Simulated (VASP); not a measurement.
A run of VASP 6.6.1:

File INCAR:

```
SYSTEM = Si2Sb5Se
PREC = Accurate
ENCUT = 500
EDIFF = 1E-6
ISMEAR = 0
SIGMA = 0.2
LREAL = .FALSE.
LASPH = .TRUE.
NELM = 120
ALGO = Normal
ISIF = 2
LWAVE = .FALSE.
LCHARG = .FALSE.
GGA = PE
NBANDS = 30
GGA_COMPAT = .FALSE.
```

File KPOINTS:

```
regular mesh
0
G
  3 3 3
  0 0 0
```

Contents of POSCAR:

```
Si2Sb5Se
1.0
   -4.1353306691      4.1353306691      3.0628018553
    4.1353306691     -4.1353306691      3.0628018553
    4.1353306691      4.1353306691     -3.0628018553
Si Sb Se
2 5 1
Direct
    0.7500000000      0.2500000000      0.5000000000
    0.2500000000      0.7500000000      0.5000000000
    0.2524600842      0.2524600842      0.5049201684
    0.7475399158      0.7475399158      0.4950798316
    0.2524600842      0.7475399158      0.0000000000
    0.7475399158      0.2524600842      0.0000000000
    0.0000000000      0.0000000000      0.0000000000
    0.5000000000      0.5000000000      0.0000000000
```

Potentials or basis: VASP PAW PBE potentials, release 64 (Si, Sb, Se).

The run is started by

```console
$ cat potpaw_PBE.64/Si/POTCAR potpaw_PBE.64/Sb/POTCAR potpaw_PBE.64/Se/POTCAR > POTCAR
$ mpirun -np 1 vasp_std > vasp.out
```

Hardware: 1 thread of Intel Xeon 8481C, on a shared host.

Question: How long does it take, and how much memory?

Answer: It took 84 s on 1 thread of Intel Xeon 8481C, with other jobs on the host, peak memory 0.32 GiB. Counts: scf iterations 12, k points 6.
